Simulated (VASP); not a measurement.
A run of VASP 6.6.1 is set up as follows.

Contents of INCAR:

```
SYSTEM = HC12
PREC = Accurate ; ENCUT = 520
EDIFF = 1E-6 ; ISMEAR = 0
SIGMA = 0.05 ; LREAL = .FALSE.
LASPH = .TRUE. ; NELM = 100
ALGO = Normal ; ISIF = 2
LWAVE = .FALSE. ; LCHARG = .TRUE.
GGA = PE ; LELF = .TRUE.
LVHAR = .TRUE. ; NBANDS = 36
NELECT = 48.0
```

Contents of KPOINTS:

```
Automatic mesh
0
G
  6 6 6
  0 0 0
```

Contents of POSCAR:

```
HC12
1.0
   -3.5715485858     -1.7857742929     -1.7857742929
   -1.7857742929     -3.5715485858      1.7857742929
   -3.5715485858      1.7857742929      1.7857742929
C H
12 1
Direct
    0.9166666667      0.6666666667      0.2500000000
    0.5833333333      0.3333333333      0.2500000000
    0.2500000000      0.0000000000      0.2500000000
    0.0833333333      0.3333333333      0.7500000000
    0.7500000000      0.0000000000      0.7500000000
    0.4166666667      0.6666666667      0.7500000000
    0.5416666667      0.6666666667      0.3750000000
    0.2083333333      0.3333333333      0.3750000000
    0.8750000000      0.0000000000      0.3750000000
    0.7083333333      0.3333333333      0.8750000000
    0.3750000000      0.0000000000      0.8750000000
    0.0416666667      0.6666666667      0.8750000000
    0.5416666667      0.5416666667      0.0000000000
```

Potentials or basis: VASP PAW PBE potentials, release 64 (C, H).

Command:

```sh
$ cat potpaw_PBE.64/C/POTCAR potpaw_PBE.64/H/POTCAR > POTCAR
$ mpirun -np 1 vasp_std > vasp.out
```

Q: What does it give for the largest force?

A: 11.933 eV/Å.

Forces in eV/Å, atoms in the order of the input:
```
C    -0.081   0.092   0.153
C    -2.273   3.127   1.292
C    -0.221   0.061   0.506
C    -0.210  -0.374  -0.371
C     0.675   0.215   0.278
C     3.176  -2.159   1.045
C    -0.854  -0.161  -0.083
C     0.428   0.062   0.008
C    -0.068  -0.374  -0.355
C     1.951   1.923 -11.614
C    -0.155  -0.501   0.458
C    -0.229   0.141   0.147
H    -2.141  -2.052   8.538
```

Caveat: the cell carries a net charge on a neutralising background, which shifts energy and pressure.

Run time: the PBE single point behind this (13 atoms in its input) took 5.8 min (wall time) on one MPI rank of Intel Xeon 8481C. The host was shared with other jobs.
